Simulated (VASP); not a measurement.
Write the native input for VASP 6.6.1 that does the following.

- Task: relaxation of cell and atoms
- Functional: PBEsol
- Dispersion: D4
- Potentials or basis: VASP PAW PBE potentials, release 64 (Ta_pv, C)
- Cutoff: 600 eV
- k mesh: 10 × 10 × 10
- Occupations: fermi-dirac, width 0.05 eV
- Spin: no spin polarisation
- Dipole correction: no
- Further INCAR settings: ALGO = Normal; EDIFF = 1e-07; IBRION = 2; EDIFFG = -0.02; NSW = 80; ISIF = 3

The structure of TaC lies in POSCAR:

```
TaC
1.0
    0.0000000000      2.2230000000      2.2230000000
    2.2230000000      0.0000000000      2.2230000000
    2.2230000000      2.2230000000      0.0000000000
Ta C
1 1
Direct
    0.0000000000      0.0000000000      0.0000000000
    0.5000000000      0.5000000000      0.5000000000
```

One way to write it, as run:

INCAR

```
PREC = Accurate
ENCUT = 600
EDIFF = 1E-7
ISMEAR = -1
SIGMA = 0.05
LREAL = False
LASPH = True
NELM = 120
ALGO = Normal
ISIF = 3
LWAVE = False
LCHARG = False
GGA = PS
IVDW = 13
IBRION = 2
NSW = 80
EDIFFG = -0.02
GGA_COMPAT = False
NELMIN = 4
```

KPOINTS

```
Automatic mesh
0
Gamma
  10 10 10
```

Potentials or basis: VASP PAW PBE potentials, release 64 (Ta_pv, C).

The run is started by

```console
$ cat potpaw_PBE.64/Ta_pv/POTCAR potpaw_PBE.64/C/POTCAR > POTCAR
$ mpirun -np 1 vasp_std > vasp.out
```

It gave:

```yaml
Relaxed_volume: 10.88 Å³/atom
Relaxed_cell: a = 3.134 Å, b = 3.134 Å, c = 3.134 Å, α = 60.00°, β = 60.00°, γ = 60.00°
Space_group_after_relaxing_to_0.1_Å: Fm-3m (No. 225)
Energy_gained_by_relaxing: 1.0 meV/atom
Ionic_steps: 3
Pressure_after_relaxing: 0.0 GPa
Band_gap_on_the_k_mesh: zero (an odd number of electrons rules out a gap without spin polarisation)
Dispersion_energy_per_atom: -0.174 eV
```

Caveat: the PAW data sets were made with another functional, which shifts forces and pressure a little; spin-orbit coupling is left out, which moves the levels of the heavy elements.

Run time: 54 s on 1 thread of Intel Xeon 8259CL, with other jobs on the host, peak memory 0.18 GiB.
